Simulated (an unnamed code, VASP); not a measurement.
## MgSe in VASP and in the unnamed code

```xyz
2
Lattice="0.0000 2.7250 2.7250 2.7250 0.0000 2.7250 2.7250 2.7250 0.0000" Properties=species:S:1:pos:R:3 pbc="T T T"
Mg    0.0000    0.0000    0.0000
Se    2.7250    2.7250    2.7250
```

Alike in both runs: task single point; functional LDA; k mesh 6 × 6 × 6; occupations gaussian, width 0.1 eV; no spin polarisation.

|  | VASP | unnamed code |
| --- | --- | --- |
| version | VASP 6.6.1 | unnamed code |
| potentials or method | VASP PAW LDA potentials, release 64 (Mg, Se), cutoff 600 eV | scalar-relativistic, plane waves, PAW |
| valence electrons in the cell | 8 | 26 |

The unnamed code gave:

- gap on the k mesh at the Fermi level (eV): 1.66
- least direct gap on the mesh (eV): 2.38
- pressure (GPa): -2.1

Question: What did VASP give for the same quantities?

Answer: gap on the k mesh at the Fermi level (eV): 1.65; least direct gap on the mesh (eV): 2.40; pressure (GPa): -2.4.

LDA's correlation is that of Perdew and Zunger in VASP and of Perdew and Wang (1992) in the unnamed code. VASP's potentials hold 8 valence electrons a cell and the unnamed code's 26, so a difference there can come from the potentials and not from the codes.

Run times:

- unnamed code: 0.39 s of wall time on 6 threads of an Intel Xeon Platinum 8559C (Emerald Rapids), started by `dft run input.yaml --threads 6 --pin off --max-ram 18432MiB --backend cpu --events-out ev --progress --plain --runs-dir out`.

Each run was timed once on a shared host, so it is rough. A run may also have computed things that aren't shown. The unnamed code was a development build.
